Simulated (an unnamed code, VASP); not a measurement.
**BaTiO3: VASP beside the unnamed code**

```xyz
5
Lattice="3.9853 0.0000 0.0000 0.0000 3.9853 0.0000 0.0000 0.0000 4.2020" Properties=species:S:1:pos:R:3 pbc="T T T"
Ba    0.0000    0.0000   -0.0450
Ti    1.9926    1.9926    1.9836
O     1.9926    1.9926    0.1718
O     1.9926    0.0000    2.1867
O     0.0000    1.9926    2.1867
```

Alike in both runs: functional PBE; k mesh 8 × 8 × 8; occupations gaussian, width 0.05 eV; no spin polarisation.

The unnamed code relaxed the structure, and its values are those at the end. VASP's run is a single point on that final structure, the one shown.

|  | VASP | unnamed code |
| --- | --- | --- |
| version | VASP 6.6.1 | unnamed code |
| potentials or method | VASP PAW PBE potentials, release 64 (Ba_sv, Ti_sv, O) | scalar-relativistic, plane waves, PAW |
| plane-wave cutoff (eV) | 600 | 420 |
| valence electrons in the cell | 40 | 40 |

The unnamed code gave:

| Item | Value |
| --- | --- |
| gap on the k mesh at the Fermi level (eV) | 1.84 |
| least direct gap on the mesh (eV) | 2.39 |
| pressure (GPa) | 0.0 |
| rms of the force components (eV/Å) | 0.000 |

Task: Which values does VASP return?

Result: gap on the k mesh at the Fermi level (eV): 1.79; least direct gap on the mesh (eV): 2.36; pressure (GPa): 1.4; rms of the force components (eV/Å): 0.033.

The functional is the same, so the differences come from potentials, cutoffs and numerics.

Neither program's run includes spin-orbit coupling.

Time and hardware:

|  | VASP | unnamed code |
| --- | --- | --- |
| wall time | not given | 6.0 min |
| run on | 1 core | 1 thread |
| processor | virtual AMD Turin | Arm Neoverse N1 |
| launch command | `mpirun -np 1 vasp_std > vasp.out` | `dft run input.yaml --threads 1 --pin off --max-ram 2560MiB --backend cpu --events-out ev --progress --plain --runs-dir out` |

Each time is that of a single run on a host shared with other jobs, which can slow it. The unnamed code's time covers its whole relaxation, of 14 steps. The unnamed code was a development build.
